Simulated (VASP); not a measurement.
# AgCl (Fm-3m) in VASP: single point with LDA

Aim: the single point of AgCl with LDA.

Program: VASP 6.6.1. These are calculated values, not measurements. Logs are shortened: lines on timing, memory, paths and dates and some standing lists are left out, and cuts for length are marked.

## (1) The cell of the first run

The structure is cubic, space group Fm-3m (No. 225). Conventional cell: a = 5.354 Å, b = 5.354 Å, c = 5.354 Å, α = 90.00°, β = 90.00°, γ = 90.00°. Ag (site symmetry m-3m) has 6 Cl at 2.68 Å within 3.5 Å. Within 3.5 Å of Cl (site symmetry m-3m) lie 6 Ag at 2.68 Å.

## (2) Single point, LDA

Contents of INCAR:

```
SYSTEM = AgCl
  ALGO = Normal
  EDIFF = 1E-6
  ENCUT = 500
  GGA = CA
  GGA_COMPAT = .False.
  ISIF = 2
  ISMEAR = 0
  LASPH = .True.
  LCHARG = .False.
  LREAL = .False.
  LWAVE = .False.
  NBANDS = 16
  NELM = 120
  PREC = Accurate
  SIGMA = 0.01
```

Contents of KPOINTS:

```
k-points
0
Gamma
  8 8 8
  0 0 0
```

Contents of POSCAR:

```
AgCl
1.0
    0.0000000000      2.6770675510      2.6770675510
    2.6770675510      0.0000000000      2.6770675510
    2.6770675510      2.6770675510      0.0000000000
Ag Cl
1 1
Direct
    0.0000000000      0.0000000000      0.0000000000
    0.5000000000      0.5000000000      0.5000000000
```

Potentials or basis: VASP PAW LDA potentials, release 64 (Ag, Cl).

Launch:

```bash
$ cat potpaw_LDA.64/Ag/POTCAR potpaw_LDA.64/Cl/POTCAR > POTCAR
$ mpirun -np 1 vasp_std > vasp.out
```

OUTCAR:

```text
SYSTEM = AgCl
   EDIFF = 1E-6
   ENCUT = 500
   GGA = CA
   ISIF = 2
   ISMEAR = 0
   LASPH = .True.
   LREAL = .False.
   NELM = 120
   PREC = Accurate

 ion  position               nearest neighbor table
   1  0.000  0.000  0.000-   2 2.68   2 2.68   2 2.68   2 2.68   2 2.68   2 2.68
   2  0.500  0.500  0.500-   1 2.68   1 2.68   1 2.68   1 2.68   1 2.68   1 2.68

  LATTYP: Found a face centered cubic cell.
 ALAT       =     5.3541351020

  Lattice vectors:

 A1 = (   0.0000000000,   2.6770675510,   2.6770675510)
 A2 = (   2.6770675510,   0.0000000000,   2.6770675510)
 A3 = (   2.6770675510,   2.6770675510,   0.0000000000)

Analysis of symmetry for initial positions (statically):
=====================================================================
 Subroutine PRICEL returns:
 Original cell was already a primitive cell.

 Routine SETGRP: Setting up the symmetry group for a
 face centered cubic supercell.

 Subroutine GETGRP returns: Found 48 space group operations
 (whereof 48 operations were pure point group operations)
 out of a pool of 48 trial point group operations.

The static configuration has the point symmetry O_h .

Analysis of symmetry for dynamics (positions and initial velocities):
=====================================================================
 Subroutine PRICEL returns:
 Original cell was already a primitive cell.

 Routine SETGRP: Setting up the symmetry group for a
 face centered cubic supercell.

 Subroutine GETGRP returns: Found 48 space group operations
 (whereof 48 operations were pure point group operations)
 out of a pool of 48 trial point group operations.

The dynamic configuration has the point symmetry O_h .

 Subroutine INISYM returns: Found 48 space group operations
 (whereof 48 operations are pure point group operations),
 and found     1 'primitive' translations

----------------------------------------------------------------------------------------

                                     Primitive cell

  volume of cell :      38.3714

  direct lattice vectors                    reciprocal lattice vectors
     0.000000000  2.677067551  2.677067551    -0.186771529  0.186771529  0.186771529
     2.677067551  0.000000000  2.677067551     0.186771529 -0.186771529  0.186771529
     2.677067551  2.677067551  0.000000000     0.186771529  0.186771529 -0.186771529

  length of vectors
     3.785945238  3.785945238  3.785945238     0.323497778  0.323497778  0.323497778

[... 79 lines left out ...]
   NELM   =    120;   NELMIN=  2; NELMDL= -5     # of ELM steps
   EDIFF  = 0.1E-05   stopping-criterion for ELM
   LREAL  =      F    real-space projection
   EDIFFG = 0.1E-04   stopping-criterion for IOM
   NSW    =      0    number of steps for IOM
   IBRION =     -1    ionic relax: 0-MD 1-quasi-New 2-CG
   NFREE  =      0    steps in history (QN), initial steepest desc. (CG)
   ISIF   =      2    stress and relaxation
   ISYM   =      2    0-nonsym 1-usesym 2-fastsym
   POTIM  = 0.5000    time-step for ionic-motion
   TEBEG  =    0.0;   TEEND  =   0.0 temperature during run
   PSTRESS=    0.0 pullay stress
   NELECT =      18.0000    total number of electrons
   NUPDOWN=      -1.0000    fix difference up-down
   EMIN   =  10.00;   EMAX   =-10.00  energy-range for DOS
   EFERMI =   0.00;   METHOD = LEGACY
   ISMEAR =     0;   SIGMA  =   0.01  broadening in eV -4-tet -1-fermi 0-gaus
   EFERMI_NEDOS =   21; number of points for ismear=-14 and -15
   IALGO  =     38    algorithm
   IMIX   =      4    mixing-type and parameters
     AMIX     =   0.40;   BMIX     =  1.00
     AMIX_MAG =   1.60;   BMIX_MAG =  1.00
  volume/ion in A,a.u.               =      19.19       129.47
  Fermi-wavevector in a.u.,A,eV,Ry     =   1.272027  2.403783 22.014944  1.618053
  Thomas-Fermi vector in A             =   2.404928
   LORBIT       =      0    0 simple, 1 ext, 2 COOP (PROOUT), +10 PAW based schemes
   GGA     = CA    functional components
   LHFCALC =     F    Hartree Fock is set to
   AEXX    =    0.0000 exact exchange contribution
   IVDW    =     0    specifies the selected vdW correction
   LEPSILON=     F    determine dielectric tensor
   LRPA    =     F    only Hartree local field effects (RPA)
 non-spin polarized calculation
 Gauss-broadening in eV      SIGMA  =   0.01
  energy-cutoff  :      500.00
  volume of cell :       38.37
 maximum number of plane-waves:       992
   NGX = 13   NGY = 13   NGZ = 13

 number of electron      18.0000004 magnetization

 Free energy of the ion-electron system (eV)
  ---------------------------------------------------
  ext. energy  EPLUGINS =         0.00000000
  ---------------------------------------------------
  free energy    TOTEN  =        -6.79300298 eV

  energy without entropy =       -6.79300298  energy(sigma->0) =       -6.79300298

 E-fermi :   5.0647     XC(G=0): -10.9801

 val. band max:        5.0167681939   @ k =   0.5000   0.0000   0.0000
 cond. band min:       5.6717207835   @ k =   0.0000   0.0000   0.0000
 fundamental gap:      0.6549525896
 Fermi energy:         5.0647107303

 k-point     1 :       0.0000    0.0000    0.0000
  band No.  band energies     occupation
      1     -10.7948      2.00000
      2       2.0082      2.00000
      3       2.0082      2.00000
      4       2.0082      2.00000
      5       2.0551      2.00000
      6       2.0551      2.00000
[... 433 lines left out ...]
      3       0.1205      2.00000
      4       0.1973      2.00000
      5       2.4155      2.00000
      6       2.4997      2.00000
[... 8 lines left out ...]
     15      18.6661      0.00000
     16      20.2079      0.00000

 [... further k-points ...]

------------------------ aborting loop because EDIFF is reached ----------------------------------------

  FORCE on cell =-STRESS in cart. coord.  units (eV):
  Direction    XX          YY          ZZ          XY          YZ          ZX
  --------------------------------------------------------------------------------------
  -------------------------------------------------------------------------------------
  Total        0.0105365      0.0105365      0.0105365      0.0000000      0.0000000     -0.0000000
  in kB        0.4399442      0.4399442      0.4399442      0.0000000      0.0000000     -0.0000000
  external PRESSURE =       0.4399442 kB  Pullay stress =       0.0000000 kB

 VOLUME and BASIS-vectors are now :
 -----------------------------------------------------------------------------
  energy-cutoff  :      500.00
  volume of cell :       38.37
      direct lattice vectors                 reciprocal lattice vectors
     0.000000000  2.677067551  2.677067551    -0.186771529  0.186771529  0.186771529
     2.677067551  0.000000000  2.677067551     0.186771529 -0.186771529  0.186771529
     2.677067551  2.677067551  0.000000000     0.186771529  0.186771529 -0.186771529

 POSITION                                       TOTAL-FORCE (eV/Angst)
 -----------------------------------------------------------------------------------
      0.00000      0.00000      0.00000         0.000000     -0.000000      0.000000
      2.67707      2.67707      2.67707        -0.000000      0.000000     -0.000000
 -----------------------------------------------------------------------------------
    total drift:                                0.000000      0.000000      0.000000

  FREE ENERGIE OF THE ION-ELECTRON SYSTEM (eV)
  ---------------------------------------------------
  free  energy   TOTEN  =        -6.7930029805 eV

  energy  without entropy=       -6.7930029805  energy(sigma->0) =       -6.79300298
```

stdout:

```text
POSCAR found type information on POSCAR AgCl
 POSCAR found :  2 types and       2 ions
 scaLAPACK will be used
 LDA part: xc-table for (Slater(with rela. corr.)+CA(PZ))
 , standard interpolation
 POSCAR, INCAR and KPOINTS ok, starting setup
 FFT: planning ... GRIDC
 FFT: planning ... GRID_SOFT
 FFT: planning ... GRID
 WAVECAR not read
 entering main loop
```

Run time: 10 s. Hardware: 1 thread of Intel Xeon 8481C, shared host; peak memory 0.15 GiB.

Results:

- Free energy: -6.7930 eV
- Pressure: 0.0 GPa
- Band gap on the k mesh: 0.65 eV (least direct gap 3.37 eV)

Caveat: semilocal functionals underestimate gaps, and a narrow one can read as zero. A k mesh can miss the band edges.
